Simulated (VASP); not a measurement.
# Mn (Im-3m) in VASP: a series of runs

Mn is run at these levels: PBE; tasks: single point.

Everything below comes from runs of VASP 6.6.1. Logs are shortened: lines on timing, memory, paths and dates and some standing lists are left out, and cuts for length are marked.

## (1) The cell of the first run

It takes space group Im-3m (No. 229, cubic). The conventional cell has a = 3.081 Å, b = 3.081 Å, c = 3.081 Å, α = 90.00°, β = 90.00°, γ = 90.00°. Within 3.5 Å of Mn (site symmetry m-3m) lie 14 Mn at 2.67 to 3.08 Å.

## (2) Single point, PBE

File INCAR:

```
SYSTEM = Mn
PREC     = Accurate       ! precision mode
ENCUT    = 520            ! plane-wave cutoff, eV
EDIFF    = 1E-6           ! SCF threshold, eV
ISMEAR   = -1             ! smearing method
SIGMA    = 0.05           ! smearing width, eV
LREAL    = .FALSE.        ! projectors in reciprocal space
LASPH    = .TRUE.         ! aspherical terms in the spheres
NELM     = 100            ! most SCF steps
ALGO     = Normal         ! electronic algorithm
ISIF     = 2              ! what is computed and relaxed
LWAVE    = .FALSE.        ! write WAVECAR
LCHARG   = .FALSE.        ! write CHGCAR
GGA      = PE             ! functional
NBANDS   = 20             ! bands
```

File KPOINTS:

```
Automatic mesh
0
G
  9 9 9
  0 0 0
```

File POSCAR:

```
Mn
1.0
    3.0810000000      0.0000000000      0.0000000000
    0.0000000000      3.0810000000      0.0000000000
    0.0000000000      0.0000000000      3.0810000000
Mn
2
Direct
    0.0000000000      0.0000000000      0.0000000000
    0.5000000000      0.5000000000      0.5000000000
```

Potentials or basis: VASP PAW PBE potentials, release 64 (Mn_pv).

Command:

```sh
$ cat potpaw_PBE.64/Mn_pv/POTCAR > POTCAR
$ mpirun -np 1 vasp_std > vasp.out
```

OUTCAR:

```text
SYSTEM = Mn
   PREC = Accurate
   ENCUT = 520
   EDIFF = 1E-6
   ISMEAR = -1
   LREAL = .FALSE.
   LASPH = .TRUE.
   NELM = 100
   ISIF = 2
   GGA = PE

 ion  position               nearest neighbor table
   1  0.000  0.000  0.000-   2 2.67   2 2.67   2 2.67   2 2.67   2 2.67   2 2.67   2 2.67   2 2.67

   2  0.500  0.500  0.500-   1 2.67   1 2.67   1 2.67   1 2.67   1 2.67   1 2.67   1 2.67   1 2.67

  LATTYP: Found a simple cubic cell.
 ALAT       =     3.0810000000

  Lattice vectors:

 A1 = (   3.0810000000,   0.0000000000,   0.0000000000)
 A2 = (   0.0000000000,   3.0810000000,   0.0000000000)
 A3 = (   0.0000000000,   0.0000000000,   3.0810000000)

Analysis of symmetry for initial positions (statically):
=====================================================================
 Subroutine PRICEL returns following result:

  LATTYP: Found a body centered cubic cell.
 ALAT       =     3.0810000000

  Lattice vectors:

 A1 = (   1.5405000000,   1.5405000000,  -1.5405000000)
 A2 = (  -1.5405000000,   1.5405000000,   1.5405000000)
 A3 = (   1.5405000000,  -1.5405000000,   1.5405000000)

   2 primitive cells build up your supercell.

 Routine SETGRP: Setting up the symmetry group for a
 simple cubic supercell.

 Subroutine GETGRP returns: Found 48 space group operations
 (whereof 48 operations were pure point group operations)
 out of a pool of 48 trial point group operations.

The static configuration has the point symmetry O_h .

Analysis of symmetry for dynamics (positions and initial velocities):
=====================================================================
 Subroutine PRICEL returns following result:

  LATTYP: Found a body centered cubic cell.
 ALAT       =     3.0810000000

  Lattice vectors:

 A1 = (   1.5405000000,   1.5405000000,  -1.5405000000)
 A2 = (  -1.5405000000,   1.5405000000,   1.5405000000)
 A3 = (   1.5405000000,  -1.5405000000,   1.5405000000)

   2 primitive cells build up your supercell.

 Routine SETGRP: Setting up the symmetry group for a
 simple cubic supercell.

 Subroutine GETGRP returns: Found 48 space group operations
 (whereof 48 operations were pure point group operations)
 out of a pool of 48 trial point group operations.

The dynamic configuration has the point symmetry O_h .

 Subroutine INISYM returns: Found 48 space group operations
 (whereof 48 operations are pure point group operations),
 and found     2 'primitive' translations

----------------------------------------------------------------------------------------

                                     Primitive cell

  volume of cell :      14.6233

  direct lattice vectors                    reciprocal lattice vectors
     1.540500000  1.540500000 -1.540500000     0.324569945  0.324569945  0.000000000
    -1.540500000  1.540500000  1.540500000     0.000000000  0.324569945  0.324569945
     1.540500000 -1.540500000  1.540500000     0.324569945  0.000000000  0.324569945

  length of vectors
     2.668224269  2.668224269  2.668224269     0.459011218  0.459011218  0.459011218

  position of ions in fractional coordinates (direct lattice)
     0.000000000  0.000000000  0.000000000

  ion indices of the primitive-cell ions
   primitive index   ion index
                 1           1

----------------------------------------------------------------------------------------

 KPOINTS: Automatic mesh

Automatic generation of k-mesh.
 Grid dimensions read from file:
 generate k-points for:    9    9    9

 Generating k-lattice:

  Cartesian coordinates                     Fractional coordinates (reciprocal lattice)
     0.036063327  0.000000000  0.000000000     0.111111111  0.000000000  0.000000000
     0.000000000  0.036063327  0.000000000     0.000000000  0.111111111  0.000000000
     0.000000000  0.000000000  0.036063327     0.000000000  0.000000000  0.111111111

  Length of vectors
     0.036063327  0.036063327  0.036063327

  Shift w.r.t. Gamma in fractional coordinates (k-lattice)
     0.000000000  0.000000000  0.000000000

 Subroutine IBZKPT returns following result:
 ===========================================

 Found     35 irreducible k-points:

 Following reciprocal coordinates:
            Coordinates               Weight
  0.000000  0.000000  0.000000      1.000000
  0.111111  0.000000  0.000000      6.000000
  0.222222  0.000000  0.000000      6.000000
  0.333333  0.000000  0.000000      6.000000
  0.444444  0.000000  0.000000      6.000000
  0.111111  0.111111  0.000000     12.000000
[... 16 lines left out ...]
  0.333333  0.333333  0.111111     24.000000
  0.444444  0.333333  0.111111     48.000000
 [... further k-points ...]
   k-points           NKPTS =     35   k-points in BZ     NKDIM =     35   number of bands    NBANDS=     20
   number of dos      NEDOS =    301   number of ions     NIONS =      2
   total plane-waves  NPLWV =  13824
   dimension x,y,z NGX =    24 NGY =   24 NGZ =   24
   dimension x,y,z NGXF=    48 NGYF=   48 NGZF=   48
   ions per type =               2
   NGX,Y,Z   is equivalent  to a cutoff of  12.95, 12.95, 12.95 a.u.
   NGXF,Y,Z  is equivalent  to a cutoff of  25.90, 25.90, 25.90 a.u.
 SYSTEM =  Mn
   PREC   = accura    normal or accurate (medium, high low for compatibility)
   ISTART =      0    job   : 0-new  1-cont  2-samecut
   ICHARG =      2    charge: 1-file 2-atom 10-const
   ISPIN  =      1    spin polarized calculation?
   LNONCOLLINEAR =      F non collinear calculations
   LSORBIT =      F    spin-orbit coupling
   LASPH  =      T    aspherical Exc in radial PAW
   ENCUT  =  520.0 eV  38.22 Ry    6.18 a.u.   5.73  5.73  5.73*2*pi/ulx,y,z
   NELM   =    100;   NELMIN=  2; NELMDL= -5     # of ELM steps
   EDIFF  = 0.1E-05   stopping-criterion for ELM
   LREAL  =      F    real-space projection
   EDIFFG = 0.1E-04   stopping-criterion for IOM
   NSW    =      0    number of steps for IOM
   IBRION =     -1    ionic relax: 0-MD 1-quasi-New 2-CG
   NFREE  =      0    steps in history (QN), initial steepest desc. (CG)
   ISIF   =      2    stress and relaxation
   ISYM   =      2    0-nonsym 1-usesym 2-fastsym
   POTIM  = 0.5000    time-step for ionic-motion
   TEBEG  =    0.0;   TEEND  =   0.0 temperature during run
   PSTRESS=    0.0 pullay stress
   NELECT =      26.0000    total number of electrons
   NUPDOWN=      -1.0000    fix difference up-down
   EMIN   =  10.00;   EMAX   =-10.00  energy-range for DOS
   EFERMI =   0.00;   METHOD = LEGACY
   ISMEAR =    -1;   SIGMA  =   0.05  broadening in eV -4-tet -1-fermi 0-gaus
   EFERMI_NEDOS =   21; number of points for ismear=-14 and -15
   IALGO  =     38    algorithm
   IMIX   =      4    mixing-type and parameters
     AMIX     =   0.40;   BMIX     =  1.00
     AMIX_MAG =   1.60;   BMIX_MAG =  1.00
  volume/ion in A,a.u.               =      14.62        98.68
  Fermi-wavevector in a.u.,A,eV,Ry     =   1.574131  2.974677 33.713725  2.477889
  Thomas-Fermi vector in A             =   2.675311
   LORBIT       =      0    0 simple, 1 ext, 2 COOP (PROOUT), +10 PAW based schemes
   GGA     = PE    functional components
   LHFCALC =     F    Hartree Fock is set to
   AEXX    =    0.0000 exact exchange contribution
   IVDW    =     0    specifies the selected vdW correction
   LEPSILON=     F    determine dielectric tensor
   LRPA    =     F    only Hartree local field effects (RPA)
 non-spin polarized calculation
  energy-cutoff  :      520.00
  volume of cell :       29.25
 maximum number of plane-waves:       808
 NGX is ok and might be reduce to    24
   NGX = 11   NGY = 11   NGZ = 11

 number of electron      25.9999989 magnetization

 Free energy of the ion-electron system (eV)
  ---------------------------------------------------
  ext. energy  EPLUGINS =         0.00000000
  ---------------------------------------------------
  free energy    TOTEN  =       -16.34197025 eV

  energy without entropy =      -16.28277656  energy(sigma->0) =      -16.31237340

 E-fermi :   6.9214     XC(G=0): -12.2575

 val. band max:        6.9023791874   @ k =   0.2222   0.1111   0.1111
 cond. band min:       6.9259391224   @ k =   0.2222   0.1111   0.0000
 fundamental gap:      0.0235599349
 Fermi energy:         6.9214164411

 k-point     1 :       0.0000    0.0000    0.0000
  band No.  band energies     occupation
      1     -41.2835      2.00000
      2     -41.2835      2.00000
      3     -41.2835      2.00000
      4     -41.0878      2.00000
      5     -41.0878      2.00000
      6     -41.0878      2.00000
[... 12 lines left out ...]
     19      15.3256      0.00000
     20      15.3256      0.00000

 k-point     2 :       0.1111    0.0000    0.0000
  band No.  band energies     occupation
      1     -41.2824      2.00000
      2     -41.2773      2.00000
      3     -41.2773      2.00000
      4     -41.0984      2.00000
      5     -41.0933      2.00000
      6     -41.0933      2.00000
[... 12 lines left out ...]
     19      15.7483      0.00000
     20      15.7483      0.00000

 k-point     3 :       0.2222    0.0000    0.0000
  band No.  band energies     occupation
      1     -41.2773      2.00000
      2     -41.2595      2.00000
      3     -41.2595      2.00000
      4     -41.1276      2.00000
      5     -41.1095      2.00000
      6     -41.1095      2.00000
[... 12 lines left out ...]
     19      16.8883      0.00000
     20      16.8883      0.00000

 k-point     4 :       0.3333    0.0000    0.0000
  band No.  band energies     occupation
      1     -41.2649      2.00000
      2     -41.2325      2.00000
      3     -41.2325      2.00000
      4     -41.1673      2.00000
      5     -41.1346      2.00000
      6     -41.1346      2.00000
[... 429 lines left out ...]
 k-point    23 :       0.3333    0.3333    0.1111
  band No.  band energies     occupation
      1     -41.3301      2.00000
      2     -41.2911      2.00000
      3     -41.2189      2.00000
      4     -41.1565      2.00000
      5     -41.1307      2.00000
      6     -41.0944      2.00000
[... 12 lines left out ...]
     19      13.5191      0.00000
     20      17.4004      0.00000

 k-point    24 :       0.4444    0.3333    0.1111
  band No.  band energies     occupation
      1     -41.3332      2.00000
      2     -41.3197      2.00000
      3     -41.1973      2.00000
      4     -41.1754      2.00000
      5     -41.1112      2.00000
      6     -41.0988      2.00000
[... 12 lines left out ...]
     19      14.1444      0.00000
     20      15.5508      0.00000

 [... further k-points ...]

------------------------ aborting loop because EDIFF is reached ----------------------------------------

  FORCE on cell =-STRESS in cart. coord.  units (eV):
  Direction    XX          YY          ZZ          XY          YZ          ZX
  --------------------------------------------------------------------------------------
  -------------------------------------------------------------------------------------
  Total       -7.7012310     -7.7012310     -7.7012310      0.0000000     -0.0000000     -0.0000000
  in kB     -421.8865109   -421.8865109   -421.8865109      0.0000000     -0.0000000     -0.0000000
  external PRESSURE =    -421.8865109 kB  Pullay stress =       0.0000000 kB

 VOLUME and BASIS-vectors are now :
 -----------------------------------------------------------------------------
  energy-cutoff  :      520.00
  volume of cell :       29.25
      direct lattice vectors                 reciprocal lattice vectors
     3.081000000  0.000000000  0.000000000     0.324569945  0.000000000  0.000000000
     0.000000000  3.081000000  0.000000000     0.000000000  0.324569945  0.000000000
     0.000000000  0.000000000  3.081000000     0.000000000  0.000000000  0.324569945

 POSITION                                       TOTAL-FORCE (eV/Angst)
 -----------------------------------------------------------------------------------
      0.00000      0.00000      0.00000         0.000000     -0.000000      0.000000
      1.54050      1.54050      1.54050        -0.000000      0.000000     -0.000000
 -----------------------------------------------------------------------------------
    total drift:                                0.000000      0.000000     -0.000000

  FREE ENERGIE OF THE ION-ELECTRON SYSTEM (eV)
  ---------------------------------------------------
  free  energy   TOTEN  =       -16.3419702479 eV

  energy  without entropy=      -16.2827765584  energy(sigma->0) =      -16.31237340
```

Wall time 12 s (1 thread of Intel Xeon Platinum 8259CL at 2.50GHz (Skylake/Cascade Lake), shared host); peak memory 0.14 GiB.

What came out:

```yaml
Free_energy: -16.3420 eV
Pressure: -42.2 GPa
Band_gap_on_the_k_mesh: zero (band 13 reaches 7.33 eV, above the bottom of band 14 at 6.36 eV)
```

Caveat: the run has no spin polarisation.

## (3) Single point, PBE, collinear spin, ferromagnetic start

File INCAR:

```
PREC = Accurate
ENCUT = 520
EDIFF = 1E-6
ISMEAR = -1
SIGMA = 0.05
LREAL = F
LASPH = T
NELM = 150
ALGO = Normal
ISIF = 2
LWAVE = F
LCHARG = F
ISPIN = 2
MAGMOM = 4 4
LORBIT = 11
LMAXMIX = 4
GGA = PE
NBANDS = 24
```

File KPOINTS:

```
Automatic mesh
0
Gamma
  9 9 9
```

POSCAR is that of step 2.

Potentials or basis: VASP PAW PBE potentials, release 64 (Mn_pv).

Command:

```sh
$ cat potpaw_PBE.64/Mn_pv/POTCAR > POTCAR
$ mpirun -np 1 vasp_std > vasp.out
```

Wall time 36 s (1 thread of Intel Xeon Platinum 8259CL at 2.50GHz (Skylake/Cascade Lake), shared host); peak memory 0.16 GiB.

It converged, with:

```yaml
Free_energy: -16.6697 eV
Pressure: -13.9 GPa
Net_moment: 5.73 μB per cell
Site_moments: Mn +2.80 μB
Valence_electrons_inside_the_program's_atomic_spheres: Mn 11.55
```

Levels at points of the mesh, in eV from the Fermi level:
Spin up:
```csv
k point,band 13,band 14,band 15,band 16,band 17,band 18,band 19,band 20
"(0.00, 0.00, 0.00)",-0.58,-0.58,0.27,0.27,0.27,8.12,8.12,8.12
```
Spin down:
```tsv
k point	band 5	band 6	band 7	band 8	band 9	band 10	band 11	band 12	band 13	band 14
(0.00, 0.00, 0.00)	-45.71	-45.71	-6.83	-1.68	-1.68	0.78	0.78	0.78	2.35	2.35
```
